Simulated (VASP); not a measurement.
**TaN: single point with PBE**

TaN:

```
CELL_PARAMETERS angstrom
2.80022 0.00000 0.00000
-1.40011 2.42506 0.00000
0.00000 0.00000 5.91423
ATOMIC_POSITIONS crystal
Ta 0.94858 0.00000 0.00000
Ta 0.05142 0.00000 0.50000
N 0.33333 0.66667 0.25000
N 0.66667 0.33333 0.75000
```

This cell differs from its parent crystal: atoms displaced along a vibrational mode, the cell strained.

```
Program             : VASP 6.6.1
Task                : single point
Functional          : PBE
Potentials or basis : VASP PAW PBE potentials, release 64 (Ta_pv, N)
Cutoff              : 520 eV
k mesh              : 15 × 15 × 8
Occupations         : gaussian, width 0.15 eV
Spin                : no spin polarisation
```

```json
{
 "Pressure": "35.6 GPa",
 "Largest force": "2.320 eV/Å",
 "Band gap on the k mesh": "zero (bands 16 and 17 overlap by 0.97 eV)"
}
```

Forces on the atoms (eV/Å):
```
Ta   2.320  0.000  0.000
Ta  -2.320  0.000  0.000
N    0.000 -0.142  0.000
N    0.000  0.142  0.000
```

Stress tensor (GPa, compression positive):
```
43.15  0.00  0.00
 0.00 41.40  0.00
 0.00  0.00 22.23
```

Levels at points of the mesh, in eV from the Fermi level:
```tsv
k point	band 12	band 13	band 14	band 15	band 16	band 17	band 18	band 19	band 20	band 21
(0.00, 0.00, 0.00)	-4.58	-3.53	-2.03	-1.95	-0.26	-0.19	0.92	1.03	1.83	4.43
(0.00, 0.00, 0.50)	-3.78	-3.72	-3.72	-0.86	-0.86	1.17	1.17	1.18	1.18	4.75
```

It took 110 s on 1 thread of Intel(R) Xeon(R) 6975P-C (Granite Rapids) (shared host), peak memory 0.38 GiB.

Caveat: the cell differs from its parent crystal (atoms displaced along a vibrational mode, the cell strained); the stress differs along the axes, from 22 to 43 GPa; spin-orbit coupling is left out, which moves the levels of the heavy elements; forces of over 1 eV/Å act on the atoms, so gaps and moduli don't describe the material at rest.
